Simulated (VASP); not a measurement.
Wanted: the native input for a VASP 6.6.1 run.

* Task: single point
* Functional: PBEsol
* Potentials or basis: VASP PAW PBE potentials, release 64 (Ta_pv)
* Cutoff: 500 eV
* k mesh: 18 × 18 × 18
* Occupations: fermi-dirac, width 0.05 eV
* Spin: no spin polarisation
* Dipole correction: no
* Further INCAR settings: ALGO = Normal; EDIFF = 1e-06; NBANDS = 12

The structure of Ta lies in POSCAR:

```
Ta
1.0
   -1.4702084944      1.4702084944      1.4702084944
    1.4702084944     -1.4702084944      1.4702084944
    1.4702084944      1.4702084944     -1.4702084944
Ta
1
Direct
    0.0000000000      0.0000000000      0.0000000000
```

One way to write it, as run:

INCAR

```
PREC     = Accurate       # precision mode
ENCUT    = 500            # plane-wave cutoff, eV
EDIFF    = 1E-6           # SCF threshold, eV
ISMEAR   = -1             # smearing method
SIGMA    = 0.05           # smearing width, eV
LREAL    = F              # projectors in reciprocal space
LASPH    = T              # aspherical terms in the spheres
NELM     = 120            # most SCF steps
ALGO     = Normal         # electronic algorithm
ISIF     = 2              # what is computed and relaxed
LWAVE    = F              # write WAVECAR
LCHARG   = F              # write CHGCAR
GGA      = PS             # functional
NBANDS   = 12             # bands
GGA_COMPAT= F
```

KPOINTS

```
regular mesh
0
Gamma
  18 18 18
```

Potentials or basis: VASP PAW PBE potentials, release 64 (Ta_pv).

Run with:

```bash
$ cat potpaw_PBE.64/Ta_pv/POTCAR > POTCAR
$ mpirun -np 1 vasp_std > vasp.out
```

It gave:

```
Pressure               : 126.9 GPa
Band gap on the k mesh : zero (an odd number of electrons rules out a gap without spin polarisation)
```

Caveat: the cell stands under pressure; the PAW data sets were made with another functional, which shifts forces and pressure a little; spin-orbit coupling is left out, which moves the levels of the heavy elements.

It took 29 s on 1 thread of Intel Xeon 8481C (shared host), peak memory 0.14 GiB.
